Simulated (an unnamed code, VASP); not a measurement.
**One calculation of LiAl4O, two programs**

```
Li Al O
1.0
     2.81139    0.00000    0.00000
     1.39151    2.55618    0.00000
     1.12193    0.12807   13.88458
Li Al O
1 4 1
Direct
  0.80136 0.11296 0.46830
  0.19495 0.46874 0.30392
  0.92583 0.14667 0.13394
  0.35179 0.73510 0.80270
  0.06531 0.45840 0.63014
  0.66076 0.07813 0.85540
```

Change from the starting cell: the structure that the rattled cell fell into.

Alike in both runs: task single point; functional PBE; k mesh 8 × 6 × 2; occupations gaussian, width 0.1 eV; collinear spin.

```csv
,VASP,unnamed code
version,VASP 6.6.1,unnamed code
potentials or method,"VASP PAW PBE potentials, release 64 (Li_sv, Al, O)","scalar-relativistic, plane waves, PAW"
plane-wave cutoff (eV),750,420
valence electrons in the cell,21,21
```

VASP gave:

| Item | Value |
| --- | --- |
| gap on the k mesh at the Fermi level (eV) | none |
| pressure (GPa) | -0.2 |
| traceless stress, the component that is largest in VASP (GPa) | 1.20 |
| rms of the force components (eV/Å) | 0.051 |
| net moment per atom (μB) | 0.00 |

Q: What did the unnamed code give for the same quantities?

A: gap on the k mesh at the Fermi level (eV): none; pressure (GPa): -0.1; traceless stress, the component that is largest in VASP (GPa): 1.16; rms of the force components (eV/Å): 0.052; net moment per atom (μB): 0.00.

Atom by atom the forces differ by 0.006 eV/Å (rms over components). A gap of «none» marks a metal or a gap that the smearing closes. The functional is the same, so the differences come from potentials, cutoffs and numerics. The unnamed code's warnings: seeded moment not kept.

The k mesh is coarse, so the values compare programs but aren't converged.

Cost of the runs:

|  | VASP | unnamed code |
| --- | --- | --- |
| wall time | not given | 28 s |
| run on | 1 core | 1 thread |
| processor | virtual AMD Turin | Intel Xeon Platinum 8488C (Sapphire Rapids) |
| launch command | `mpirun -np 1 vasp_std > vasp.out` | `dft run input.yaml --threads 1 --pin off --max-ram 2560MiB --backend cpu --events-out ev --progress --plain --runs-dir out` |

Each time is that of a single run on a host shared with other jobs, which can slow it. A time includes anything else that the run computed. The unnamed code was a development build.
